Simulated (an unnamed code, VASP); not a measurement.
**ZrH in VASP and in the unnamed code**

File INCAR:

```
SYSTEM = ZrH
PREC = Accurate ; ENCUT = 520
EDIFF = 1E-7 ; ISMEAR = -1
SIGMA = 0.02 ; LREAL = .FALSE.
LASPH = .TRUE. ; NELM = 60
ALGO = Normal ; ISIF = 2
LWAVE = .FALSE. ; LCHARG = .FALSE.
GGA = PS ; NBANDS = 21
```

File KPOINTS:

```
regular mesh
0
G
  9 9 6
  0 0 0
```

File POSCAR:

```
ZrH
1.0
    3.2854649040      0.0000000000      0.0000000000
    0.0000000000      3.2854649040      0.0000000000
    0.0000000000      0.0000000000      5.0131127301
Zr H
2 2
Direct
    0.0000000000      0.5000000000      0.0000000000
    0.5000000000      0.0000000000      0.5000000000
    0.0000000000      0.0000000000      0.7500000000
    0.0000000000      0.0000000000      0.2500000000
```

Input for the unnamed code:

```yaml
crystal:
  lattice:
    - [3.285464904, 0.0, 0.0]
    - [0.0, 3.285464904, 0.0]
    - [0.0, 0.0, 5.0131127301]
  atoms:
    - { symbol: Zr, position: [0.0, 0.5, 0.0] }
    - { symbol: Zr, position: [0.5, 0.0, 0.5] }
    - { symbol: H, position: [0.0, 0.0, 0.75] }
    - { symbol: H, position: [0.0, 0.0, 0.25] }
kpoints:
  mp_grid: { grid: [9, 9, 6] }
  band_path:
    path:
      - [0.0, 0.0, 0.0]
      - [0.0, 0.5, 0.0]
      - [0.5, 0.5, 0.0]
      - [0.0, 0.0, 0.0]
      - [0.0, 0.0, 0.5]
      - [0.0, 0.5, 0.5]
      - [0.5, 0.5, 0.5]
      - [0.0, 0.0, 0.5]
      - [0.0, 0.5, 0.0]
    npoints: 5
scf:
  occupations: { method: fermi_dirac, width: 0.02 }
hamiltonian:
  xc: pbesol
  pseudopotentials: { kind: all_electron, lapw: { basis_error: 0.0005 } }
output:
  forces: true
  stress: true
  eigenvalues: true
```

Change from the starting cell: volume scaled by 1.04.

Alike in both runs: task single point; functional PBEsol; k mesh 9 × 9 × 6; occupations fermi-dirac, width 0.02 eV; no spin polarisation.

|  | VASP | unnamed code |
| --- | --- | --- |
| version | VASP 6.6.1 | unnamed code |
| potentials or method | VASP PAW PBE potentials, release 64 (Zr_sv, H), cutoff 520 eV | all-electron LAPW, scalar-relativistic |

|  | VASP | unnamed code | unnamed code less VASP |
| --- | --- | --- | --- |
| pressure (GPa) | -6.7 | -6.7 | -0.01 |
| traceless stress, the component that is largest in VASP (GPa) | 0.70 | 0.70 | +0.003 |

VASP's potentials were made for PBE, not for PBEsol. The unnamed code ran all-electron here, and VASP with PAW potentials.

How long it took:

|  | VASP | unnamed code |
| --- | --- | --- |
| wall time | not given | 40 s |
| run on | 1 core | 1 thread |
| processor | AMD EPYC 9R14 (Zen 4) | Intel Xeon Platinum 8259CL (Skylake/Cascade Lake) |
| launch command | `mpirun -np 1 vasp_std > vasp.out` | `dft run input.yaml --threads 1 --pin off --max-ram 4096MiB --backend cpu --events-out ev --progress --plain --runs-dir out` |

Each run was timed once on a shared host, so it is rough. A run may also have computed things that aren't shown. The unnamed code was a development build.
